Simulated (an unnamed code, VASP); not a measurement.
Given: the input of a run of VASP 6.6.1 on TaC.

Contents of INCAR:

```
SYSTEM = TaC
PREC = Accurate
ENCUT = 520
EDIFF = 1E-8
ISMEAR = -1
SIGMA = 0.05
LREAL = .False.
LASPH = .True.
NELM = 120
ALGO = Normal
ISIF = 2
LWAVE = .False.
LCHARG = .False.
GGA = PE
LEFG = .True.
NBANDS = 14
GGA_COMPAT = .False.
```

KPOINTS

```
regular mesh
0
Gamma
  10 10 10
  0 0 0
```

POSCAR

```
TaC
1.0
    0.0000000000      2.2230000000      2.2230000000
    2.2230000000      0.0000000000      2.2230000000
    2.2230000000      2.2230000000      0.0000000000
Ta C
1 1
Direct
    0.0000000000      0.0000000000      0.0000000000
    0.5000000000      0.5000000000      0.5000000000
```

Potentials or basis: VASP PAW PBE potentials, release 64 (Ta_pv, C).

Run with:

```bash
$ cat potpaw_PBE.64/Ta_pv/POTCAR potpaw_PBE.64/C/POTCAR > POTCAR
$ mpirun -np 1 vasp_std > vasp.out
```

Q: Set up the same calculation for the unnamed code. Potentials there: all-electron PAW datasets made for the crystal.

A: As run (the cutoff follows the program's own potentials):

File input.yaml:

```yaml
crystal:
  lattice:
    - [0.0, 2.223, 2.223]
    - [2.223, 0.0, 2.223]
    - [2.223, 2.223, 0.0]
  atoms:
    - { symbol: Ta, position: [0.0, 0.0, 0.0] }
    - { symbol: C, position: [0.5, 0.5, 0.5] }
kpoints:
  mp_grid: { grid: [10, 10, 10] }
scf:
  occupations: { method: fermi_dirac, width: 0.05 }
hamiltonian:
  xc: pbe
  pseudopotentials: { kind: all_electron, datasets: crystal }
output:
  forces: true
  stress: true
  eigenvalues: true
  efg: {}
```

Potentials or basis: all-electron PAW datasets made for the crystal.

Launch:

```sh
$ dft run input.yaml --threads 1 --pin off --max-ram 3072MiB --backend cpu --events-out ev --progress --plain --runs-dir out
```

Both were run:

|  | VASP | unnamed code | unnamed code less VASP |
| --- | --- | --- | --- |
| gap on the k mesh at the Fermi level (eV) | none | none | - |
| pressure (GPa) | 7.3 | 6.5 | -0.82 |

A gap of «none» marks a metal or a gap that the smearing closes. The unnamed code ran all-electron here, and VASP with PAW potentials.

Neither program's run includes spin-orbit coupling.

Cost of the runs:

- unnamed code: 8.5 s of wall time on 1 thread of an Arm Neoverse V1, started by `dft run input.yaml --threads 1 --pin off --max-ram 3072MiB --backend cpu --events-out ev --progress --plain --runs-dir out`.

Each time is that of a single run on a host shared with other jobs, which can slow it. A time includes anything else that the run computed. The unnamed code was a development build. These times show the scale of the cost.
